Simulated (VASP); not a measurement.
Set up this calculation in VASP 6.6.1, as the native input.

```yaml
Task: single point
Functional: LDA
Potentials_or_basis: VASP PAW LDA potentials, release 64 (Al, Ga_d, N_h)
Cutoff: 1330 eV
k_mesh: 6 × 6 × 6
Occupations: gaussian, width 0.05 eV
Spin: no spin polarisation
Dipole_correction: no
Further_INCAR_settings: ALGO = Normal; EDIFF = 1e-06; NBANDS = 41
```

The structure of AlGa3N4 lies in POSCAR:

```
AlGa3N4
1.0
    4.4360538796      0.2061379052      0.2061379052
    0.2061379052      4.4360538796      0.2061379052
    0.2061379052      0.2061379052      4.4360538796
Al Ga N
1 3 4
Direct
    0.0000000000      0.0000000000      0.0000000000
    0.5000000000      0.5000000000      0.0000000000
    0.5000000000      0.0000000000      0.5000000000
    0.0000000000      0.5000000000      0.5000000000
    0.7548078379      0.7548078379      0.2451921621
    0.7548078379      0.2451921621      0.7548078379
    0.2451921621      0.7548078379      0.7548078379
    0.2451921621      0.2451921621      0.2451921621
```

The input as run:

INCAR

```
PREC = Accurate
ENCUT = 1330
EDIFF = 1E-6
ISMEAR = 0
SIGMA = 0.05
LREAL = False
LASPH = True
NELM = 120
ALGO = Normal
ISIF = 2
LWAVE = False
LCHARG = False
GGA = CA
NBANDS = 41
GGA_COMPAT = False
```

KPOINTS

```
Automatic mesh
0
Gamma
  6 6 6
```

Potentials or basis: VASP PAW LDA potentials, release 64 (Al, Ga_d, N_h).

The run is started by

```bash
$ cat potpaw_LDA.64/Al/POTCAR potpaw_LDA.64/Ga_d/POTCAR potpaw_LDA.64/N_h/POTCAR > POTCAR
$ mpirun -np 1 vasp_std > vasp.out
```

It gave:

* Pressure: 6.0 GPa
* Largest force: 0.981 eV/Å
* Band gap on the k mesh: 1.72 eV

Caveat: the cell stands under pressure.

Wall time 4.7 min on 1 thread of Intel(R) Xeon(R) 6975P-C (Granite Rapids), on a shared host, peak memory 0.56 GiB.
